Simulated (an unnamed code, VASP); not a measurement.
## Bi: VASP beside the unnamed code

```xyz
2
Lattice="4.0810 0.0000 0.0000 -2.0405 3.5342 0.0000 0.0000 0.0000 28.0000" Properties=species:S:1:pos:R:3 pbc="T T T"
Bi    0.0000    2.3562   15.1025
Bi    2.0405    1.1781   12.8975
```

Alike in both runs: task single point; functional LDA; k mesh 9 × 9 × 1; occupations gaussian, width 0.02 eV; no spin polarisation.

```csv
,VASP,unnamed code
version,VASP 6.6.1,unnamed code
potentials or method,"VASP PAW LDA potentials, release 64 (Bi_d)","scalar-relativistic, plane waves, PAW"
plane-wave cutoff (eV),520,420
valence electrons in the cell,30,30
```

VASP gave:

* rms of the force components (eV/Å): 1.189
* work function, face that differs most (eV): 3.79

Problem. Which values does the unnamed code return?

Solution. rms of the force components (eV/Å): 1.201; work function, face that differs most (eV): 3.80.

LDA's correlation is that of Perdew and Zunger in VASP and of Perdew and Wang (1992) in the unnamed code. Atom by atom the forces differ by 0.012 eV/Å (rms over components).

Neither program's run includes spin-orbit coupling.

How long it took:

|  | VASP | unnamed code |
| --- | --- | --- |
| wall time | not given | 5.8 s |
| run on | 1 core | 1 thread |
| processor | Intel Xeon Platinum 8488C (Sapphire Rapids) | Arm Neoverse V1 |
| launch command | `mpirun -np 1 vasp_std > vasp.out` | `dft run input.yaml --threads 1 --pin off --max-ram 3072MiB --backend cpu --events-out ev --progress --plain --runs-dir out` |

Each time is that of a single run on a shared host, so it is rough. A run may also have computed things that aren't shown. The unnamed code was a development build. These times show the scale of the cost.
